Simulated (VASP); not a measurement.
# Sn2GeN2 (P4/mmm) in VASP: single point with PBE

Aim: the single point of Sn2GeN2 with PBE.

Everything below comes from runs of VASP 6.6.1. Logs are shortened: lines on timing, memory, paths and dates and some standing lists are left out, and cuts for length are marked.

### 1 The cell of the first run

The structure is tetragonal, space group P4/mmm (No. 123). The conventional cell has a = 3.554 Å, b = 3.554 Å, c = 6.996 Å, α = 90.00°, β = 90.00°, γ = 90.00°. Within 3.0 Å of Sn (site symmetry 4mm) lie 4 N at 2.28 Å and 1 Sn at 2.86 Å. Ge (site symmetry 4/mmm) has 8 Sn at 3.25 Å and 4 Ge at 3.55 Å and 8 N at 3.92 Å within 4.3 Å. Within 3.0 Å of N (site symmetry mmm) lie 4 Sn at 2.28 Å and 4 N at 2.51 Å.

The cell was generated, and may not be a known phase.

### 2 Single point, PBE

Input file INCAR:

```
SYSTEM = Sn2GeN2
  PREC = Accurate
  ENCUT = 600
  EDIFF = 1E-6
  ISMEAR = 0
  SIGMA = 0.15
  LREAL = .FALSE.
  LASPH = .TRUE.
  NELM = 120
  ALGO = Normal
  ISIF = 2
  LWAVE = .FALSE.
  LCHARG = .TRUE.
  GGA = PE
  LELF = .TRUE.
  LVHAR = .TRUE.
  NBANDS = 34
  GGA_COMPAT = .FALSE.
```

Input file KPOINTS:

```
regular mesh
0
G
  3 3 2
  0 0 0
```

Input file POSCAR:

```
Sn2GeN2
1.0
    3.5539563803      0.0000000000      0.0000000000
    0.0000000000      3.5539563803      0.0000000000
    0.0000000000      0.0000000000      6.9959875747
Sn Ge N
2 1 2
Direct
    0.5000000000      0.5000000000      0.2955859370
    0.5000000000      0.5000000000      0.7044140630
    0.0000000000      0.0000000000      0.0000000000
    0.0000000000      0.5000000000      0.5000000000
    0.5000000000      0.0000000000      0.5000000000
```

Potentials or basis: VASP PAW PBE potentials, release 64 (Sn_d, Ge_d, N).

The run is started by

```sh
> cat potpaw_PBE.64/Sn_d/POTCAR potpaw_PBE.64/Ge_d/POTCAR potpaw_PBE.64/N/POTCAR > POTCAR
> mpirun -np 1 vasp_std > vasp.out
```

OUTCAR:

```text
SYSTEM = Sn2GeN2
   PREC = Accurate
   ENCUT = 600
   EDIFF = 1E-6
   ISMEAR = 0
   LREAL = .FALSE.
   LASPH = .TRUE.
   NELM = 120
   ISIF = 2
   GGA = PE

 ion  position               nearest neighbor table
   1  0.500  0.500  0.296-   4 2.28   5 2.28   5 2.28   4 2.28   2 2.86   3 3.25   3 3.25   3 3.25
                             3 3.25
   2  0.500  0.500  0.704-   4 2.28   5 2.28   5 2.28   4 2.28   1 2.86   3 3.25   3 3.25   3 3.25
                             3 3.25
   3  0.000  0.000  0.000-   1 3.25   2 3.25   1 3.25   2 3.25   1 3.25   2 3.25   1 3.25   2 3.25

   4  0.000  0.500  0.500-   1 2.28   2 2.28   1 2.28   2 2.28
   5  0.500  0.000  0.500-   1 2.28   2 2.28   1 2.28   2 2.28

  LATTYP: Found a simple tetragonal cell.
 ALAT       =     3.5539563803
 C/A-ratio  =     1.9685068769

  Lattice vectors:

 A1 = (   3.5539563803,   0.0000000000,   0.0000000000)
 A2 = (   0.0000000000,   3.5539563803,   0.0000000000)
 A3 = (   0.0000000000,   0.0000000000,   6.9959875747)

Analysis of symmetry for initial positions (statically):
=====================================================================
 Subroutine PRICEL returns:
 Original cell was already a primitive cell.

 Routine SETGRP: Setting up the symmetry group for a
 simple tetragonal supercell.

 Subroutine GETGRP returns: Found 16 space group operations
 (whereof 16 operations were pure point group operations)
 out of a pool of 16 trial point group operations.

The static configuration has the point symmetry D_4h.

Analysis of symmetry for dynamics (positions and initial velocities):
=====================================================================
 Subroutine PRICEL returns:
 Original cell was already a primitive cell.

 Routine SETGRP: Setting up the symmetry group for a
 simple tetragonal supercell.

 Subroutine GETGRP returns: Found 16 space group operations
 (whereof 16 operations were pure point group operations)
 out of a pool of 16 trial point group operations.

The dynamic configuration has the point symmetry D_4h.

 Subroutine INISYM returns: Found 16 space group operations
 (whereof 16 operations are pure point group operations),
 and found     1 'primitive' translations

----------------------------------------------------------------------------------------

                                     Primitive cell

  volume of cell :      88.3636

  direct lattice vectors                    reciprocal lattice vectors
     3.553956380  0.000000000  0.000000000     0.281376554  0.000000000  0.000000000
     0.000000000  3.553956380  0.000000000     0.000000000  0.281376554  0.000000000
     0.000000000  0.000000000  6.995987575     0.000000000  0.000000000  0.142939076

  length of vectors
     3.553956380  3.553956380  6.995987575     0.281376554  0.281376554  0.142939076

  position of ions in fractional coordinates (direct lattice)
     0.500000000  0.500000000  0.295585937
     0.500000000  0.500000000  0.704414063
     0.000000000  0.000000000  0.000000000
     0.000000000  0.500000000  0.500000000
     0.500000000  0.000000000  0.500000000

  ion indices of the primitive-cell ions
   primitive index   ion index
                 1           1
                 2           2
                 3           3
                 4           4
                 5           5

----------------------------------------------------------------------------------------

 KPOINTS: regular mesh

Automatic generation of k-mesh.
 Grid dimensions read from file:
 generate k-points for:    3    3    2

 Generating k-lattice:

  Cartesian coordinates                     Fractional coordinates (reciprocal lattice)
     0.093792185  0.000000000  0.000000000     0.333333333  0.000000000  0.000000000
     0.000000000  0.093792185  0.000000000     0.000000000  0.333333333  0.000000000
     0.000000000  0.000000000  0.071469538     0.000000000  0.000000000  0.500000000

  Length of vectors
     0.093792185  0.093792185  0.071469538

  Shift w.r.t. Gamma in fractional coordinates (k-lattice)
     0.000000000  0.000000000  0.000000000

 Subroutine IBZKPT returns following result:
 ===========================================

 Found      6 irreducible k-points:

 Following reciprocal coordinates:
            Coordinates               Weight
  0.000000  0.000000  0.000000      1.000000
  0.333333  0.000000  0.000000      4.000000
  0.333333  0.333333  0.000000      4.000000
  0.000000  0.000000  0.500000      1.000000
  0.333333  0.000000  0.500000      4.000000
  0.333333  0.333333  0.500000      4.000000
   k-points           NKPTS =      6   k-points in BZ     NKDIM =      6   number of bands    NBANDS=     34
   number of dos      NEDOS =    301   number of ions     NIONS =      5
   total plane-waves  NPLWV =  43904
   dimension x,y,z NGX =    28 NGY =   28 NGZ =   56
   dimension x,y,z NGXF=    56 NGYF=   56 NGZF=  112
   ions per type =               2   1   2
   NGX,Y,Z   is equivalent  to a cutoff of  13.10, 13.10, 13.31 a.u.
   NGXF,Y,Z  is equivalent  to a cutoff of  26.20, 26.20, 26.61 a.u.
 SYSTEM =  Sn2GeN2
   PREC   = accura    normal or accurate (medium, high low for compatibility)
   ISTART =      0    job   : 0-new  1-cont  2-samecut
   ICHARG =      2    charge: 1-file 2-atom 10-const
   ISPIN  =      1    spin polarized calculation?
   LNONCOLLINEAR =      F non collinear calculations
   LSORBIT =      F    spin-orbit coupling
   LASPH  =      T    aspherical Exc in radial PAW
   ENCUT  =  600.0 eV  44.10 Ry    6.64 a.u.   7.10  7.10 13.97*2*pi/ulx,y,z
   NELM   =    120;   NELMIN=  2; NELMDL= -5     # of ELM steps
   EDIFF  = 0.1E-05   stopping-criterion for ELM
   LREAL  =      F    real-space projection
   EDIFFG = 0.1E-04   stopping-criterion for IOM
   NSW    =      0    number of steps for IOM
   IBRION =     -1    ionic relax: 0-MD 1-quasi-New 2-CG
   NFREE  =      0    steps in history (QN), initial steepest desc. (CG)
   ISIF   =      2    stress and relaxation
   ISYM   =      2    0-nonsym 1-usesym 2-fastsym
   POTIM  = 0.5000    time-step for ionic-motion
   TEBEG  =    0.0;   TEEND  =   0.0 temperature during run
   PSTRESS=    0.0 pullay stress
   NELECT =      52.0000    total number of electrons
   NUPDOWN=      -1.0000    fix difference up-down
   EMIN   =  10.00;   EMAX   =-10.00  energy-range for DOS
   EFERMI =   0.00;   METHOD = LEGACY
   ISMEAR =     0;   SIGMA  =   0.15  broadening in eV -4-tet -1-fermi 0-gaus
   EFERMI_NEDOS =   21; number of points for ismear=-14 and -15
   IALGO  =     38    algorithm
   IMIX   =      4    mixing-type and parameters
     AMIX     =   0.40;   BMIX     =  1.00
     AMIX_MAG =   1.60;   BMIX_MAG =  1.00
  volume/ion in A,a.u.               =      17.67       119.26
  Fermi-wavevector in a.u.,A,eV,Ry     =   1.371887  2.592490 25.607155  1.882073
  Thomas-Fermi vector in A             =   2.497543
   LORBIT       =      0    0 simple, 1 ext, 2 COOP (PROOUT), +10 PAW based schemes
   GGA     = PE    functional components
   LHFCALC =     F    Hartree Fock is set to
   AEXX    =    0.0000 exact exchange contribution
   IVDW    =     0    specifies the selected vdW correction
   LEPSILON=     F    determine dielectric tensor
   LRPA    =     F    only Hartree local field effects (RPA)
 non-spin polarized calculation
 Gauss-broadening in eV      SIGMA  =   0.15
  energy-cutoff  :      600.00
  volume of cell :       88.36
 maximum number of plane-waves:      2960
   NGX = 15   NGY = 15   NGZ = 27

 number of electron      52.0000017 magnetization

 Free energy of the ion-electron system (eV)
  ---------------------------------------------------
  ext. energy  EPLUGINS =         0.00000000
  ---------------------------------------------------
  free energy    TOTEN  =       -23.64060272 eV

  energy without entropy =      -23.59246741  energy(sigma->0) =      -23.61653507

 E-fermi :   6.7812     XC(G=0): -10.7315

 val. band max:        6.7416485246   @ k =   0.3333   0.3333   0.5000
 cond. band min:       7.0539231187   @ k =   0.3333   0.0000   0.5000
 fundamental gap:      0.3122745941
 Fermi energy:         6.7812484115

 k-point     1 :       0.0000    0.0000    0.0000
  band No.  band energies     occupation
      1     -17.9794      2.00000
      2     -17.9670      2.00000
      3     -17.9656      2.00000
      4     -17.9656      2.00000
      5     -17.9655      2.00000
      6     -14.6823      2.00000
[... 26 lines left out ...]
     33      11.8179      0.00000
     34      12.6185      0.00000

 k-point     2 :       0.3333    0.0000    0.0000
  band No.  band energies     occupation
      1     -17.9728      2.00000
      2     -17.9699      2.00000
      3     -17.9693      2.00000
      4     -17.9653      2.00000
      5     -17.9604      2.00000
      6     -14.6746      2.00000
[... 26 lines left out ...]
     33      13.8617      0.00000
     34      14.2722      0.00000

 k-point     3 :       0.3333    0.3333    0.0000
  band No.  band energies     occupation
      1     -17.9736      2.00000
      2     -17.9696      2.00000
      3     -17.9696      2.00000
      4     -17.9602      2.00000
      5     -17.9600      2.00000
      6     -14.6577      2.00000
[... 26 lines left out ...]
     33      12.4815      0.00000
     34      14.0766      0.00000

 k-point     4 :       0.0000    0.0000    0.5000
  band No.  band energies     occupation
      1     -17.9794      2.00000
      2     -17.9670      2.00000
      3     -17.9656      2.00000
      4     -17.9656      2.00000
      5     -17.9655      2.00000
      6     -14.6732      2.00000
[... 26 lines left out ...]
     33      13.1957      0.00000
     34      13.2403      0.00000

 k-point     5 :       0.3333    0.0000    0.5000
  band No.  band energies     occupation
      1     -17.9728      2.00000
      2     -17.9699      2.00000
      3     -17.9693      2.00000
      4     -17.9653      2.00000
      5     -17.9604      2.00000
      6     -14.6676      2.00000
[... 26 lines left out ...]
     33      13.4209      0.00000
     34      14.1443      0.00000

 k-point     6 :       0.3333    0.3333    0.5000
  band No.  band energies     occupation
      1     -17.9736      2.00000
      2     -17.9696      2.00000
      3     -17.9696      2.00000
      4     -17.9602      2.00000
      5     -17.9600      2.00000
      6     -14.6513      2.00000
[... 26 lines left out ...]
     33      12.1320      0.00000
     34      14.2075      0.00000

------------------------ aborting loop because EDIFF is reached ----------------------------------------

  FORCE on cell =-STRESS in cart. coord.  units (eV):
  Direction    XX          YY          ZZ          XY          YZ          ZX
  --------------------------------------------------------------------------------------
  -------------------------------------------------------------------------------------
  Total        0.1153673      0.1153673      0.4298951      0.0000000      0.0000000     -0.0000000
  in kB        2.0917991      2.0917991      7.7947075      0.0000000      0.0000000     -0.0000000
  external PRESSURE =       3.9927685 kB  Pullay stress =       0.0000000 kB

 VOLUME and BASIS-vectors are now :
 -----------------------------------------------------------------------------
  energy-cutoff  :      600.00
  volume of cell :       88.36
      direct lattice vectors                 reciprocal lattice vectors
     3.553956380  0.000000000  0.000000000     0.281376554  0.000000000  0.000000000
     0.000000000  3.553956380  0.000000000     0.000000000  0.281376554  0.000000000
     0.000000000  0.000000000  6.995987575     0.000000000  0.000000000  0.142939076

 POSITION                                       TOTAL-FORCE (eV/Angst)
 -----------------------------------------------------------------------------------
      1.77698      1.77698      2.06792         0.000000     -0.000000     -0.057185
      1.77698      1.77698      4.92807         0.000000      0.000000      0.057185
      0.00000      0.00000      0.00000         0.000000     -0.000000      0.000000
      0.00000      1.77698      3.49799         0.000000     -0.000000      0.000000
      1.77698      0.00000      3.49799         0.000000     -0.000000      0.000000
 -----------------------------------------------------------------------------------
    total drift:                                0.000000      0.000000      0.000000

  FREE ENERGIE OF THE ION-ELECTRON SYSTEM (eV)
  ---------------------------------------------------
  free  energy   TOTEN  =       -23.6406027217 eV

  energy  without entropy=      -23.5924674145  energy(sigma->0) =      -23.61653507
```

It took 42 s on 1 thread of Intel Xeon 8481C, shared host; peak memory 0.2 GiB.

What came out:

```yaml
Free_energy: -23.6406 eV
Pressure: 0.4 GPa
Largest_force: 0.057 eV/Å
Band_gap_on_the_k_mesh: zero (bands 26 and 27 overlap by 1.15 eV)
```

Forces on the atoms (eV/Å):
```
Sn   0.000  0.000 -0.057
Sn   0.000  0.000  0.057
Ge   0.000  0.000  0.000
N    0.000  0.000  0.000
N    0.000  0.000  0.000
```

Caveat: the k points lie up to 0.59 Å⁻¹ apart, too coarse for converged energies and pressures of a metal; spin-orbit coupling is left out, which moves the levels of the heavy elements.

The gap in the log of VASP goes by the Fermi energy; the results here count the filled bands.